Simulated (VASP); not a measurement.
# SiO2 (C2) in VASP: single point with PBE

Aim: the single point of SiO2 with PBE.

Everything below comes from runs of VASP 6.6.1. Logs are shortened: lines on timing, memory, paths and dates and some standing lists are left out, and cuts for length are marked.

## 1. The cell of the first run

The typed cell holds 9 atoms: a = 5.023 Å, b = 5.023 Å, c = 5.511 Å, α = 90.01°, β = 90.01°, γ = 60.01°.

## 2. Single point, PBE

INCAR reads:

```
PREC     = Accurate       # precision mode
ENCUT    = 520            # plane-wave cutoff, eV
EDIFF    = 1E-6           # SCF threshold, eV
ISMEAR   = 0              # smearing method
SIGMA    = 0.02           # smearing width, eV
LREAL    = False          # projectors in reciprocal space
LASPH    = True           # aspherical terms in the spheres
NELM     = 80             # most SCF steps
ALGO     = Normal         # electronic algorithm
ISIF     = 2              # what is computed and relaxed
LWAVE    = False          # write WAVECAR
LCHARG   = True           # write CHGCAR
GGA      = PE             # functional
LELF     = True           # ELF
LVHAR    = True         
NBANDS   = 34             # bands
```

KPOINTS reads:

```
Automatic mesh
0
Gamma
  6 6 4
```

POSCAR reads:

```
SiO2
1.0
    4.3498007676     -2.5119771610      0.0095145719
    4.3498007676      2.5119771610      0.0095145719
   -0.0130712805      0.0000000000      5.5110323179
Si O
3 6
Direct
    0.5225941929      0.4774058071      0.5000000000
   -0.0003748832      0.5235664237      0.8333404474
    0.4764335763      1.0003748832      0.1666595526
    0.2546772432      0.5860055146      0.7049563086
    0.8400433557      0.4151877000      0.6283499204
    0.5848123000      0.1599566443      0.3716500796
    0.4139944854      0.7453227568      0.2950436914
    0.1591607828      0.2553517274      0.0380372212
    0.7446482726      0.8408392172      0.9619627788
```

Potentials or basis: VASP PAW PBE potentials, release 64 (Si, O).

Launch:

```bash
> cat potpaw_PBE.64/Si/POTCAR potpaw_PBE.64/O/POTCAR > POTCAR
> mpirun -np 1 vasp_std > vasp.out
```

OUTCAR:

```text
PREC = Accurate
   ENCUT = 520
   EDIFF = 1E-6
   ISMEAR = 0
   LREAL = False
   LASPH = True
   NELM = 80
   ISIF = 2
   GGA = PE

 ion  position               nearest neighbor table
   1  0.523  0.477  0.500-   5 1.63   6 1.63   4 1.63   7 1.63   3 3.12   2 3.12   3 3.12   2 3.12

   2  1.000  0.524  0.833-   9 1.63   4 1.63   8 1.63   5 1.63   1 3.12   1 3.12   3 3.12   3 3.12

   3  0.476  0.000  0.167-   8 1.63   7 1.63   9 1.63   6 1.63   1 3.12   1 3.12   2 3.12   2 3.12

   4  0.255  0.586  0.705-   2 1.63   1 1.63
   5  0.840  0.415  0.628-   1 1.63   2 1.63
   6  0.585  0.160  0.372-   1 1.63   3 1.63
   7  0.414  0.745  0.295-   3 1.63   1 1.63
   8  0.159  0.255  0.038-   3 1.63   2 1.63
   9  0.745  0.841  0.962-   2 1.63   3 1.63

  LATTYP: Found a base centered monoclinic cell.
 ALAT       =     8.6996223470
 B/A-ratio  =     0.5774910820
 C/A-ratio  =     0.6334812707
 COS(beta)  =    -0.0001844798

  Lattice vectors:

 A1 = (   4.3498007676,  -2.5119771610,   0.0095145719)
 A2 = (   4.3498007676,   2.5119771610,   0.0095145719)
 A3 = (  -0.0130712805,   0.0000000000,   5.5110323179)

Analysis of symmetry for initial positions (statically):
=====================================================================
 Subroutine PRICEL returns:
 Original cell was already a primitive cell.

 Routine SETGRP: Setting up the symmetry group for a
 base centered monoclinic supercell.

 Subroutine GETGRP returns: Found  2 space group operations
 (whereof  2 operations were pure point group operations)
 out of a pool of  4 trial point group operations.

The static configuration has the point symmetry C_2 .

Analysis of symmetry for dynamics (positions and initial velocities):
=====================================================================
 Subroutine PRICEL returns:
 Original cell was already a primitive cell.

 Routine SETGRP: Setting up the symmetry group for a
 base centered monoclinic supercell.

 Subroutine GETGRP returns: Found  2 space group operations
 (whereof  2 operations were pure point group operations)
 out of a pool of  4 trial point group operations.

The dynamic configuration has the point symmetry C_2 .

 Subroutine INISYM returns: Found  2 space group operations
 (whereof  2 operations are pure point group operations),
 and found     1 'primitive' translations

----------------------------------------------------------------------------------------

                                     Primitive cell

  volume of cell :     120.4343

  direct lattice vectors                    reciprocal lattice vectors
     4.349800768 -2.511977161  0.009514572     0.114947197 -0.199046396  0.000272636
     4.349800768  2.511977161  0.009514572     0.114947197  0.199046396  0.000272636
    -0.013071281  0.000000000  5.511032318    -0.000396903  0.000000000  0.181453266

  length of vectors
     5.023035586  5.023035586  5.511047819     0.229852997  0.229852997  0.181453700

  position of ions in fractional coordinates (direct lattice)
     0.522594193  0.477405807  0.500000000
     0.999625117  0.523566424  0.833340447
     0.476433576  0.000374883  0.166659553
     0.254677243  0.586005515  0.704956309
     0.840043356  0.415187700  0.628349920
     0.584812300  0.159956644  0.371650080
     0.413994485  0.745322757  0.295043691
     0.159160783  0.255351727  0.038037221
     0.744648273  0.840839217  0.961962779

  ion indices of the primitive-cell ions
   primitive index   ion index
                 1           1
                 2           2
                 3           3
                 4           4
                 5           5
                 6           6
                 7           7
                 8           8
                 9           9

----------------------------------------------------------------------------------------

 KPOINTS: Automatic mesh

Automatic generation of k-mesh.
 Grid dimensions read from file:
 generate k-points for:    6    6    4

 Generating k-lattice:

  Cartesian coordinates                     Fractional coordinates (reciprocal lattice)
     0.019157866 -0.033174399  0.000045439     0.166666667 -0.000000000  0.000000000
     0.019157866  0.033174399  0.000045439    -0.000000000  0.166666667  0.000000000
    -0.000099226  0.000000000  0.045363316     0.000000000  0.000000000  0.250000000

  Length of vectors
     0.038308833  0.038308833  0.045363425

  Shift w.r.t. Gamma in fractional coordinates (k-lattice)
     0.000000000  0.000000000  0.000000000

 Subroutine IBZKPT returns following result:
 ===========================================

 Found     47 irreducible k-points:

 Following reciprocal coordinates:
            Coordinates               Weight
  0.000000  0.000000  0.000000      1.000000
  0.166667  0.000000 -0.000000      4.000000
  0.333333  0.000000 -0.000000      4.000000
  0.500000 -0.000000 -0.000000      2.000000
  0.166667  0.166667 -0.000000      2.000000
  0.333333  0.166667  0.000000      4.000000
[... 16 lines left out ...]
 -0.333333  0.166667  0.250000      4.000000
 -0.166667  0.166667  0.250000      4.000000
 [... further k-points ...]
   k-points           NKPTS =     47   k-points in BZ     NKDIM =     47   number of bands    NBANDS=     34
   number of dos      NEDOS =    301   number of ions     NIONS =      9
   total plane-waves  NPLWV =  67200
   dimension x,y,z NGX =    40 NGY =   40 NGZ =   42
   dimension x,y,z NGXF=    80 NGYF=   80 NGZF=   84
   ions per type =               3   6
   NGX,Y,Z   is equivalent  to a cutoff of  13.24, 13.24, 12.67 a.u.
   NGXF,Y,Z  is equivalent  to a cutoff of  26.48, 26.48, 25.34 a.u.
 SYSTEM =  unknown system
   PREC   = accura    normal or accurate (medium, high low for compatibility)
   ISTART =      0    job   : 0-new  1-cont  2-samecut
   ICHARG =      2    charge: 1-file 2-atom 10-const
   ISPIN  =      1    spin polarized calculation?
   LNONCOLLINEAR =      F non collinear calculations
   LSORBIT =      F    spin-orbit coupling
   LASPH  =      T    aspherical Exc in radial PAW
   ENCUT  =  520.0 eV  38.22 Ry    6.18 a.u.   9.34  9.34 10.25*2*pi/ulx,y,z
   NELM   =     80;   NELMIN=  2; NELMDL= -5     # of ELM steps
   EDIFF  = 0.1E-05   stopping-criterion for ELM
   LREAL  =      F    real-space projection
   EDIFFG = 0.1E-04   stopping-criterion for IOM
   NSW    =      0    number of steps for IOM
   IBRION =     -1    ionic relax: 0-MD 1-quasi-New 2-CG
   NFREE  =      0    steps in history (QN), initial steepest desc. (CG)
   ISIF   =      2    stress and relaxation
   ISYM   =      2    0-nonsym 1-usesym 2-fastsym
   POTIM  = 0.5000    time-step for ionic-motion
   TEBEG  =    0.0;   TEEND  =   0.0 temperature during run
   PSTRESS=    0.0 pullay stress
   NELECT =      48.0000    total number of electrons
   NUPDOWN=      -1.0000    fix difference up-down
   EMIN   =  10.00;   EMAX   =-10.00  energy-range for DOS
   EFERMI =   0.00;   METHOD = LEGACY
   ISMEAR =     0;   SIGMA  =   0.02  broadening in eV -4-tet -1-fermi 0-gaus
   EFERMI_NEDOS =   21; number of points for ismear=-14 and -15
   IALGO  =     38    algorithm
   IMIX   =      4    mixing-type and parameters
     AMIX     =   0.40;   BMIX     =  1.00
     AMIX_MAG =   1.60;   BMIX_MAG =  1.00
  volume/ion in A,a.u.               =      13.38        90.30
  Fermi-wavevector in a.u.,A,eV,Ry     =   1.204773  2.276690 19.748551  1.451478
  Thomas-Fermi vector in A             =   2.340488
   LORBIT       =      0    0 simple, 1 ext, 2 COOP (PROOUT), +10 PAW based schemes
   GGA     = PE    functional components
   LHFCALC =     F    Hartree Fock is set to
   AEXX    =    0.0000 exact exchange contribution
   IVDW    =     0    specifies the selected vdW correction
   LEPSILON=     F    determine dielectric tensor
   LRPA    =     F    only Hartree local field effects (RPA)
 non-spin polarized calculation
 Gauss-broadening in eV      SIGMA  =   0.02
  energy-cutoff  :      520.00
  volume of cell :      120.43
 maximum number of plane-waves:      3296
 NGX is ok and might be reduce to    40
   NGX = 19   NGY = 19   NGZ = 21

 number of electron      47.9999997 magnetization

 Free energy of the ion-electron system (eV)
  ---------------------------------------------------
  ext. energy  EPLUGINS =         0.00000000
  ---------------------------------------------------
  free energy    TOTEN  =       -71.14582319 eV

  energy without entropy =      -71.14582319  energy(sigma->0) =      -71.14582319

 E-fermi :   0.7311     XC(G=0):  -8.8898

 val. band max:        0.6227868376   @ k =  -0.3333   0.3333   0.0000
 cond. band min:       6.3018172607   @ k =   0.0000   0.0000   0.0000
 fundamental gap:      5.6790304230
 Fermi energy:         0.7311391374

 k-point     1 :       0.0000    0.0000    0.0000
  band No.  band energies     occupation
      1     -18.6206      2.00000
      2     -17.1817      2.00000
      3     -17.1815      2.00000
      4     -16.5854      2.00000
      5     -16.5481      2.00000
      6     -16.5480      2.00000
[... 26 lines left out ...]
     33      13.2424      0.00000
     34      13.2472      0.00000

 k-point     2 :       0.1667    0.0000   -0.0000
  band No.  band energies     occupation
      1     -18.5452      2.00000
      2     -17.2744      2.00000
      3     -17.1731      2.00000
      4     -16.5966      2.00000
      5     -16.5607      2.00000
      6     -16.5535      2.00000
[... 26 lines left out ...]
     33      12.9015      0.00000
     34      13.1068      0.00000

 k-point     3 :       0.3333    0.0000   -0.0000
  band No.  band energies     occupation
      1     -18.3432      2.00000
      2     -17.5210      2.00000
      3     -17.1555      2.00000
      4     -16.6103      2.00000
      5     -16.5803      2.00000
      6     -16.5683      2.00000
[... 26 lines left out ...]
     33      12.7018      0.00000
     34      12.8227      0.00000
[... 704 lines left out ...]
 k-point    23 :      -0.3333    0.1667    0.2500
  band No.  band energies     occupation
      1     -18.1459      2.00000
      2     -17.7045      2.00000
      3     -17.1966      2.00000
      4     -16.6107      2.00000
      5     -16.5987      2.00000
      6     -16.5683      2.00000
[... 26 lines left out ...]
     33      12.2265      0.00000
     34      12.4724      0.00000

 k-point    24 :      -0.1667    0.1667    0.2500
  band No.  band energies     occupation
      1     -18.3168      2.00000
      2     -17.6919      2.00000
      3     -17.0060      2.00000
      4     -16.5980      2.00000
      5     -16.5848      2.00000
      6     -16.5603      2.00000
[... 26 lines left out ...]
     33      12.4645      0.00000
     34      12.8640      0.00000

 [... further k-points ...]
[... 5 lines left out ...]
  --------------------------------------------------------------------------------------
  -------------------------------------------------------------------------------------
  Total        0.0712369      0.0648555      0.0976602      0.0000000      0.0000000      0.0007853
  in kB        0.9476882      0.8627943      1.2992064      0.0000000      0.0000000      0.0104465
  external PRESSURE =       1.0365629 kB  Pullay stress =       0.0000000 kB

 VOLUME and BASIS-vectors are now :
 -----------------------------------------------------------------------------
  energy-cutoff  :      520.00
  volume of cell :      120.43
      direct lattice vectors                 reciprocal lattice vectors
     4.349800768 -2.511977161  0.009514572     0.114947197 -0.199046396  0.000272636
     4.349800768  2.511977161  0.009514572     0.114947197  0.199046396  0.000272636
    -0.013071281  0.000000000  5.511032318    -0.000396903  0.000000000  0.181453266

 POSITION                                       TOTAL-FORCE (eV/Angst)
 -----------------------------------------------------------------------------------
      4.34327     -0.11351      2.76503         0.000000     -0.011382      0.000000
      6.61469     -1.19585      4.60706         0.009675      0.005773      0.000070
      2.07184     -1.19585      0.92300        -0.009675      0.005773     -0.000070
      3.64759      0.83229      3.89304        -0.003873     -0.007236     -0.002334
      5.45179     -1.06723      3.47480         0.004440      0.006543      0.002453
      3.23474     -1.06723      2.05526        -0.004440      0.006543     -0.002453
      5.03894      0.83229      1.63703         0.003873     -0.007236      0.002334
      1.80255      0.24163      0.21357         0.008133      0.000611     -0.002080
      6.88398      0.24163      5.31649        -0.008133      0.000611      0.002080
 -----------------------------------------------------------------------------------
    total drift:                               -0.000000     -0.000125     -0.000000

  FREE ENERGIE OF THE ION-ELECTRON SYSTEM (eV)
  ---------------------------------------------------
  free  energy   TOTEN  =       -71.1458231912 eV

  energy  without entropy=      -71.1458231912  energy(sigma->0) =      -71.14582319
```

It took 3.2 min on 1 thread of Intel Xeon Platinum 8488C (Sapphire Rapids), shared host; peak memory 0.31 GiB.

What came out:

```
Free energy            : -71.1458 eV
Pressure               : 0.1 GPa
Largest force          : 0.011 eV/Å
Band gap on the k mesh : 5.68 eV, indirect (least direct gap 6.01 eV)
```

Forces in eV/Å, atoms in the order of the input:
```
Si   0.000 -0.011  0.000
Si   0.010  0.006  0.000
Si  -0.010  0.006  0.000
O   -0.004 -0.007 -0.002
O    0.004  0.007  0.002
O   -0.004  0.007 -0.002
O    0.004 -0.007  0.002
O    0.008  0.001 -0.002
O   -0.008  0.001  0.002
```
